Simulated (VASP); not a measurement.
Write the native input for VASP 6.6.1 that does the following.

- Task: single point
- Functional: AM05
- Potentials or basis: VASP PAW PBE potentials, release 64 (Ca_sv, F)
- Cutoff: 640 eV
- k mesh: 20 × 20 × 20
- Occupations: tetrahedron, width 0.03 eV
- Spin: no spin polarisation
- Tolerance level: standard
- Purpose: density of states
- K density: 7 × 7 × 7
- Further INCAR settings: ALGO = Normal; EDIFF = 1e-06; NBANDS = 30

The system is CaF2.

```
Ca F
1.0
     0.00000    2.73100    2.73100
     2.73100    0.00000    2.73100
     2.73100    2.73100    0.00000
Ca F
1 2
Cartesian
  0.0000 0.0000 0.0000
  4.0965 4.0965 4.0965
  1.3655 1.3655 1.3655
```

One way to write it, as run:

POSCAR

```
CaF2
1.0
    0.0000000000      2.7310000000      2.7310000000
    2.7310000000      0.0000000000      2.7310000000
    2.7310000000      2.7310000000      0.0000000000
Ca F
1 2
Direct
    0.0000000000      0.0000000000      0.0000000000
    0.7500000000      0.7500000000      0.7500000000
    0.2500000000      0.2500000000      0.2500000000
```

INCAR.step1

```
SYSTEM = CaF2
ALGO = Normal
EDIFF = 1E-6
EFERMI = MIDGAP
ENCUT = 640
GGA = AM
GGA_COMPAT = .False.
ISMEAR = 0
LASPH = .True.
LCHARG = .True.
LREAL = .False.
LWAVE = .False.
NBANDS = 30
NELM = 120
PREC = Accurate
SIGMA = 0.03
```

KPOINTS.step1

```
k-points
0
Gamma
  7 7 7
```

INCAR.step2

```
SYSTEM = CaF2
ALGO = Normal
EDIFF = 1E-6
EFERMI = MIDGAP
EMAX = 10.6493
EMIN = -14.3507
ENCUT = 640
GGA = AM
GGA_COMPAT = .False.
ICHARG = 11
ISMEAR = -5
LASPH = .True.
LCHARG = .False.
LORBIT = 11
LREAL = .False.
LWAVE = .False.
NBANDS = 30
NEDOS = 4001
NELM = 120
PREC = Accurate
```

KPOINTS.step2

```
Automatic mesh
0
Gamma
  20 20 20
  0 0 0
```

Potentials or basis: VASP PAW PBE potentials, release 64 (Ca_sv, F).

Launch:

```sh
$ cat potpaw_PBE.64/Ca_sv/POTCAR potpaw_PBE.64/F/POTCAR > POTCAR
$ cp INCAR.step1 INCAR
$ cp KPOINTS.step1 KPOINTS
$ mpirun -np 1 vasp_std > vasp.out
$ cp INCAR.step2 INCAR
$ cp KPOINTS.step2 KPOINTS
$ mpirun -np 1 vasp_std > vasp.out
```

Results of the run:

```yaml
Band_gap_on_the_k_mesh: 7.33 eV (least direct gap 7.59 eV)
Valence_electrons_inside_the_program's_atomic_spheres: Ca 8.11; F 6.11
```

It took 3.2 min on 1 thread of Intel(R) Xeon(R) Platinum 8259CL CPU @ 2.50GHz (Skylake/Cascade Lake), on a shared host, peak memory 0.43 GiB.
